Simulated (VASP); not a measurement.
Input of a VASP 6.6.1 run:

INCAR

```
PREC     = Accurate       # precision mode
ENCUT    = 600            # plane-wave cutoff, eV
EDIFF    = 1E-7           # SCF threshold, eV
ISMEAR   = 0              # smearing method
SIGMA    = 0.1            # smearing width, eV
LREAL    = False          # projectors in reciprocal space
LASPH    = True           # aspherical terms in the spheres
NELM     = 100            # most SCF steps
ALGO     = Normal         # electronic algorithm
ISIF     = 3              # what is computed and relaxed
LWAVE    = False          # write WAVECAR
LCHARG   = False          # write CHGCAR
GGA      = PE             # functional
IBRION   = 2              # ionic algorithm
NSW      = 100            # ionic steps
EDIFFG   = -0.01          # ionic threshold
```

The input KPOINTS:

```
Automatic mesh
0
Gamma
  18 18 8
```

POSCAR

```
WC
1.0
    3.1337655767      0.0000000000      0.0000000000
   -1.5668827883      2.7139205989      0.0000000000
    0.0000000000      0.0000000000      5.9675522911
W C
2 2
Direct
    0.3333333333      0.6666666667      0.0243277502
    0.6666666667      0.3333333333      0.5243277502
    0.3333333333      0.6666666667      0.3577722498
    0.6666666667      0.3333333333      0.8577722498
```

Potentials or basis: VASP PAW PBE potentials, release 64 (W_sv, C).

Launch:

```console
$ cat potpaw_PBE.64/W_sv/POTCAR potpaw_PBE.64/C/POTCAR > POTCAR
$ mpirun -np 1 vasp_std > vasp.out
```

(1) Estimate the band gap on the k mesh.

(2) Predict the relaxed volume.

(3) Predict the relaxed cell.

(4) Predict the space group after relaxing (to 0.05 Å).

Results:

(1) zero (band 18 reaches 9.24 eV, above the bottom of band 19 at 8.53 eV).

(2) 12.70 Å³/atom.

(3) a = 3.126 Å, b = 3.126 Å, c = 6.003 Å, α = 90.00°, β = 90.00°, γ = 120.00°.

(4) P6_3mc (No. 186).

Caveat: spin-orbit coupling is left out, which moves the levels of the heavy elements.

Cost: the PBE cell relaxation behind this (4 atoms in its input) took 11 min on one MPI rank of AMD EPYC 9R45 (Zen 5). The host was shared with other jobs.
